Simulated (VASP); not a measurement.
# MoSeS (w_v.pb) in VASP: single point with PBEsol+D4

Aim: the single point of MoSeS (w_v.pb) with PBEsol+D4.

All numbers are computed with VASP 6.6.1; they aren't measurements. Logs are shortened: lines on timing, memory, paths and dates and some standing lists are left out, and cuts for length are marked.

## (1) The cell of the first run

The cell holds a slab with vacuum, 3 atoms: a = 3.185 Å, b = 3.185 Å, c = 33.075 Å, α = 90.00°, β = 90.00°, γ = 120.00°.

## (2) Single point, PBEsol+D4

INCAR

```
ALGO = Normal
DIPOL = 0.5 0.5 0.582
EDIFF = 1E-6
ENCUT = 400
GGA = PS
GGA_COMPAT = F
IDIPOL = 3
ISIF = 2
ISMEAR = 0
IVDW = 13
LASPH = T
LCHARG = F
LDIPOL = T
LREAL = F
LWAVE = F
NBANDS = 20
NELM = 120
NELMDL = -8
PREC = Accurate
SIGMA = 0.04
```

KPOINTS

```
k-points
0
Gamma
  12 12 1
```

POSCAR

```
MoSeS
1.0
    3.1854261521      0.0000000000      0.0000000000
   -1.5927130761      2.7586599696      0.0000000000
    0.0000000000      0.0000000000     33.0752403944
S Mo Se
1 1 1
Direct
    0.3333333333      0.6666666667      0.5319050009
    0.6666666667      0.3333333333      0.5819913859
    0.3333333333      0.6666666667      0.6329107099
```

Potentials or basis: VASP PAW PBE potentials, release 64 (S, Mo_sv, Se).

Started as:

```console
cat potpaw_PBE.64/S/POTCAR potpaw_PBE.64/Mo_sv/POTCAR potpaw_PBE.64/Se/POTCAR > POTCAR
mpirun -np 1 vasp_std > vasp.out
```

OUTCAR:

```text
EDIFF = 1E-6
   ENCUT = 400
   GGA = PS
   ISIF = 2
   ISMEAR = 0
   IVDW = 13
   LASPH = T
   LREAL = F
   NELM = 120
   NELMDL = -8
   PREC = Accurate

 ion  position               nearest neighbor table
   1  0.333  0.667  0.532-   2 2.48   2 2.48   2 2.48
   2  0.667  0.333  0.582-   1 2.48   1 2.48   1 2.48   3 2.49   3 2.49   3 2.49
   3  0.333  0.667  0.633-   2 2.49   2 2.49   2 2.49

  LATTYP: Found a hexagonal cell.
 ALAT       =     3.1854261521
 C/A-ratio  =    10.3833015788

  Lattice vectors:

 A1 = (   3.1854261521,   0.0000000000,   0.0000000000)
 A2 = (  -1.5927130761,   2.7586599696,   0.0000000000)
 A3 = (   0.0000000000,   0.0000000000,  33.0752403944)

Analysis of symmetry for initial positions (statically):
=====================================================================
 Subroutine PRICEL returns:
 Original cell was already a primitive cell.

 Routine SETGRP: Setting up the symmetry group for a
 hexagonal supercell.

 Subroutine GETGRP returns: Found  6 space group operations
 (whereof  6 operations were pure point group operations)
 out of a pool of 24 trial point group operations.

The static configuration has the point symmetry C_3v.

Analysis of symmetry for dynamics (positions and initial velocities):
=====================================================================
 Subroutine PRICEL returns:
 Original cell was already a primitive cell.

 Routine SETGRP: Setting up the symmetry group for a
 hexagonal supercell.

 Subroutine GETGRP returns: Found  6 space group operations
 (whereof  6 operations were pure point group operations)
 out of a pool of 24 trial point group operations.

The dynamic configuration has the point symmetry C_3v.

 Subroutine INISYM returns: Found  6 space group operations
 (whereof  6 operations are pure point group operations),
 and found     1 'primitive' translations

----------------------------------------------------------------------------------------

                                     Primitive cell

  volume of cell :     290.6489

  direct lattice vectors                    reciprocal lattice vectors
     3.185426152  0.000000000  0.000000000     0.313929739  0.181247419  0.000000000
    -1.592713076  2.758659970  0.000000000     0.000000000  0.362494838  0.000000000
     0.000000000  0.000000000 33.075240394     0.000000000  0.000000000  0.030234096

  length of vectors
     3.185426152  3.185426152 33.075240394     0.362494838  0.362494838  0.030234096

  position of ions in fractional coordinates (direct lattice)
     0.333333333  0.666666667  0.531905001
     0.666666667  0.333333333  0.581991386
     0.333333333  0.666666667  0.632910710

  ion indices of the primitive-cell ions
   primitive index   ion index
                 1           1
                 2           2
                 3           3

----------------------------------------------------------------------------------------

 KPOINTS: k-points

Automatic generation of k-mesh.
 Grid dimensions read from file:
 generate k-points for:   12   12    1

 Generating k-lattice:

  Cartesian coordinates                     Fractional coordinates (reciprocal lattice)
     0.026160812  0.015103952  0.000000000     0.083333333  0.000000000  0.000000000
     0.000000000  0.030207903  0.000000000     0.000000000  0.083333333  0.000000000
     0.000000000  0.000000000  0.030234096     0.000000000  0.000000000  1.000000000

  Length of vectors
     0.030207903  0.030207903  0.030234096

  Shift w.r.t. Gamma in fractional coordinates (k-lattice)
     0.000000000  0.000000000  0.000000000

 Subroutine IBZKPT returns following result:
 ===========================================

 Found     19 irreducible k-points:

 Following reciprocal coordinates:
            Coordinates               Weight
  0.000000  0.000000  0.000000      1.000000
  0.083333 -0.000000  0.000000      6.000000
  0.166667 -0.000000  0.000000      6.000000
  0.250000 -0.000000  0.000000      6.000000
  0.333333  0.000000  0.000000      6.000000
  0.416667  0.000000  0.000000      6.000000
[... 11 lines left out ...]
  0.333333  0.250000  0.000000     12.000000
  0.333333  0.333333  0.000000      2.000000
   k-points           NKPTS =     19   k-points in BZ     NKDIM =     19   number of bands    NBANDS=     20
   number of dos      NEDOS =    301   number of ions     NIONS =      3
   total plane-waves  NPLWV = 124416
   dimension x,y,z NGX =    24 NGY =   24 NGZ =  216
   dimension x,y,z NGXF=    48 NGYF=   48 NGZF=  432
   ions per type =               1   1   1
   NGX,Y,Z   is equivalent  to a cutoff of  12.53, 12.53, 10.86 a.u.
   NGXF,Y,Z  is equivalent  to a cutoff of  25.05, 25.05, 21.71 a.u.
 SYSTEM =  unknown system
   PREC   = accura    normal or accurate (medium, high low for compatibility)
   ISTART =      0    job   : 0-new  1-cont  2-samecut
   ICHARG =      2    charge: 1-file 2-atom 10-const
   ISPIN  =      1    spin polarized calculation?
   LNONCOLLINEAR =      F non collinear calculations
   LSORBIT =      F    spin-orbit coupling
   LASPH  =      T    aspherical Exc in radial PAW
   ENCUT  =  400.0 eV  29.40 Ry    5.42 a.u.   5.19  5.19 53.94*2*pi/ulx,y,z
   NELM   =    120;   NELMIN=  2; NELMDL= -8     # of ELM steps
   EDIFF  = 0.1E-05   stopping-criterion for ELM
   LREAL  =      F    real-space projection
   EDIFFG = 0.1E-04   stopping-criterion for IOM
   NSW    =      0    number of steps for IOM
   IBRION =     -1    ionic relax: 0-MD 1-quasi-New 2-CG
   NFREE  =      0    steps in history (QN), initial steepest desc. (CG)
   ISIF   =      2    stress and relaxation
   ISYM   =      2    0-nonsym 1-usesym 2-fastsym
   POTIM  = 0.5000    time-step for ionic-motion
   TEBEG  =    0.0;   TEEND  =   0.0 temperature during run
   PSTRESS=    0.0 pullay stress
   NELECT =      26.0000    total number of electrons
   NUPDOWN=      -1.0000    fix difference up-down
   EMIN   =  10.00;   EMAX   =-10.00  energy-range for DOS
   EFERMI =   0.00;   METHOD = LEGACY
   ISMEAR =     0;   SIGMA  =   0.04  broadening in eV -4-tet -1-fermi 0-gaus
   EFERMI_NEDOS =   21; number of points for ismear=-14 and -15
   IALGO  =     38    algorithm
   IMIX   =      4    mixing-type and parameters
     AMIX     =   0.40;   BMIX     =  1.00
     AMIX_MAG =   1.60;   BMIX_MAG =  1.00
  volume/ion in A,a.u.               =      96.88       653.80
  Fermi-wavevector in a.u.,A,eV,Ry     =   0.732166  1.383594  7.293640  0.536067
  Thomas-Fermi vector in A             =   1.824563
   LORBIT       =      0    0 simple, 1 ext, 2 COOP (PROOUT), +10 PAW based schemes
   GGA     = PS    functional components
   LHFCALC =     F    Hartree Fock is set to
   AEXX    =    0.0000 exact exchange contribution
   IVDW    =    13    specifies the selected vdW correction
   LEPSILON=     F    determine dielectric tensor
   LRPA    =     F    only Hartree local field effects (RPA)
 non-spin polarized calculation
 Gauss-broadening in eV      SIGMA  =   0.04
  energy-cutoff  :      400.00
  volume of cell :      290.65
 maximum number of plane-waves:      5317
 NGX is ok and might be reduce to    24
   NGX = 11   NGY = 11   NGZ =107

 number of electron      25.9999999 magnetization

 dipolmoment           0.000000      0.000000     -0.030082 electrons x Angstroem

 Free energy of the ion-electron system (eV)
  ---------------------------------------------------
  ext. energy  EPLUGINS =         0.00000000
  ---------------------------------------------------
  free energy    TOTEN  =       -22.35448416 eV

  energy without entropy =      -22.35448416  energy(sigma->0) =      -22.35448416

 E-fermi :  -2.9571     XC(G=0):  -2.4503

 val. band max:       -3.2131276526   @ k =   0.3333   0.3333   0.0000
 cond. band min:      -1.6618553941   @ k =   0.1667   0.1667   0.0000
 fundamental gap:      1.5512722585
 Fermi energy:        -2.9571027002

 k-point     1 :       0.0000    0.0000    0.0000
  band No.  band energies     occupation
      1     -63.9564      2.00000
      2     -38.1702      2.00000
      3     -37.8988      2.00000
      4     -37.8988      2.00000
      5     -17.6199      2.00000
      6     -16.2648      2.00000
[... 12 lines left out ...]
     19       2.1772      0.00000
     20       2.2738      0.00000

 k-point     2 :       0.0833   -0.0000    0.0000
  band No.  band energies     occupation
      1     -63.9539      2.00000
      2     -38.1653      2.00000
      3     -37.9235      2.00000
      4     -37.9044      2.00000
      5     -17.5166      2.00000
      6     -16.2054      2.00000
[... 12 lines left out ...]
     19       2.3294      0.00000
     20       2.4277      0.00000

 k-point     3 :       0.1667   -0.0000    0.0000
  band No.  band energies     occupation
      1     -63.9472      2.00000
      2     -38.1518      2.00000
      3     -37.9910      2.00000
      4     -37.9199      2.00000
      5     -17.2208      2.00000
      6     -16.0345      2.00000
[... 12 lines left out ...]
     19       2.7435      0.00000
     20       2.8377      0.00000

 k-point     4 :       0.2500   -0.0000    0.0000
  band No.  band energies     occupation
      1     -63.9380      2.00000
      2     -38.1333      2.00000
      3     -38.0819      2.00000
      4     -37.9410      2.00000
      5     -16.7777      2.00000
      6     -15.7765      2.00000
[... 314 lines left out ...]
 k-point    18 :       0.3333    0.2500    0.0000
  band No.  band energies     occupation
      1     -63.9161      2.00000
      2     -38.1977      2.00000
      3     -38.0892      2.00000
      4     -38.0882      2.00000
      5     -15.4945      2.00000
      6     -14.9409      2.00000
[... 12 lines left out ...]
     19       4.6187      0.00000
     20       5.6999      0.00000

 k-point    19 :       0.3333    0.3333    0.0000
  band No.  band energies     occupation
      1     -63.9148      2.00000
      2     -38.1686      2.00000
      3     -38.1324      2.00000
      4     -38.0864      2.00000
      5     -15.4142      2.00000
      6     -14.8763      2.00000
[... 12 lines left out ...]
     19       3.7855      0.00000
     20       6.0571      0.00000

------------------------ aborting loop because EDIFF is reached ----------------------------------------

 vacuum level on the upper side and lower side of the slab       (xc-potential included)        -0.432         0.174

  DFT-D4 for vdW energy calculation

  Edisp (eV):   -0.53540

  FORCE on cell =-STRESS in cart. coord.  units (eV):
  Direction    XX          YY          ZZ          XY          YZ          ZX
  --------------------------------------------------------------------------------------
  -------------------------------------------------------------------------------------
  Total      -0.94539    -0.94539    -2.99979     0.00000    -0.00000    -0.00000
  in kB      -5.21141    -5.21141   -16.53607     0.00000    -0.00000    -0.00000
  external pressure =       -8.99 kB  Pullay stress =        0.00 kB

 VOLUME and BASIS-vectors are now :
 -----------------------------------------------------------------------------
  energy-cutoff  :      400.00
  volume of cell :      290.65
      direct lattice vectors                 reciprocal lattice vectors
     3.185426152  0.000000000  0.000000000     0.313929739  0.181247419  0.000000000
    -1.592713076  2.758659970  0.000000000     0.000000000  0.362494838  0.000000000
     0.000000000  0.000000000 33.075240394     0.000000000  0.000000000  0.030234096

 POSITION                                       TOTAL-FORCE (eV/Angst)
 -----------------------------------------------------------------------------------
     -0.00000      1.83911     17.59289        -0.000000      0.000000      1.879549
      1.59271      0.91955     19.24950         0.000000     -0.000000     -2.009152
     -0.00000      1.83911     20.93367         0.000000      0.000000      0.129603
 -----------------------------------------------------------------------------------
    total drift:                               -0.000000      0.000000      0.000154

  FREE ENERGIE OF THE ION-ELECTRON SYSTEM (eV)
  ---------------------------------------------------
  free  energy   TOTEN  =       -22.8898859365 eV

  energy  without entropy=      -22.8898859365  energy(sigma->0) =      -22.88988594

 vacuum level on the upper side and lower side of the slab         1.938         2.557
```

Wall time 3.9 min (1 thread of Intel Xeon 8259CL, shared host); peak memory 0.36 GiB.

Results:

```
Free energy                : -22.8899 eV
Largest force              : 2.009 eV/Å
Band gap on the k mesh     : 1.55 eV, indirect (least direct gap 1.83 eV)
Dispersion energy per atom : -0.178 eV
```

Forces on the atoms (eV/Å):
```
S    0.000  0.000  1.880
Mo   0.000  0.000 -2.009
Se   0.000  0.000  0.130
```

Caveat: the PAW data sets were made with another functional, which shifts forces and pressure a little.
